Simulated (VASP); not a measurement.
## AlAs: single point with PBEsol

System: AlAs, a slab with vacuum.

```xyz
6
Lattice="3.7455 0.0000 0.0000 0.0000 3.7455 0.0000 0.0000 0.0000 15.2969" Properties=species:S:1:pos:R:3 pbc="T T T"
Al    1.8727    1.8727    5.0000
Al    0.0000    0.0000    7.6485
Al    1.8727    1.8727   10.2969
As    0.0000    0.0000    5.0000
As    1.8727    1.8727    7.6485
As    0.0000    0.0000   10.2969
```

* Program: VASP 6.6.1
* Task: single point
* Functional: PBEsol
* Potentials or basis: VASP PAW PBE potentials, release 64 (Al, As)
* Cutoff: 400 eV
* k mesh: 4 × 4 × 1
* Occupations: fermi-dirac, width 0.1 eV
* Spin: no spin polarisation

The largest force is 0.727 eV/Å and the band gap on the k mesh is zero (bands 12 and 13 overlap by 1.40 eV).

Forces on the atoms (eV/Å):
```
Al   0.000  0.000  0.727
Al   0.000  0.000  0.000
Al   0.000  0.000 -0.727
As   0.000  0.000 -0.108
As   0.000  0.000  0.000
As   0.000  0.000  0.108
```

Levels at points of the mesh, in eV from the Fermi level:
| k point | band 9 | band 10 | band 11 | band 12 | band 13 | band 14 | band 15 | band 16 |
| --- | --- | --- | --- | --- | --- | --- | --- | --- |
| (0.00, 0.00, 0.00) | -1.26 | -1.26 | -0.52 | -0.19 | -0.19 | 0.79 | 2.19 | 2.79 |
| (0.50, 0.00, 0.00) | -0.44 | -0.31 | -0.16 | -0.02 | 1.86 | 2.66 | 2.90 | 3.05 |
| (0.50, 0.50, 0.00) | -3.49 | -3.12 | -3.12 | -2.42 | -1.27 | -0.19 | 1.87 | 3.41 |

Wall time 25 s on 1 thread of Intel(R) Xeon(R) Platinum 8259CL CPU @ 2.50GHz (Skylake/Cascade Lake), on a shared host, peak memory 0.23 GiB.

Caveat: the k points lie up to 0.42 Å⁻¹ apart, too coarse for converged energies and pressures of a metal; the PAW data sets were made with another functional, which shifts forces and pressure a little.
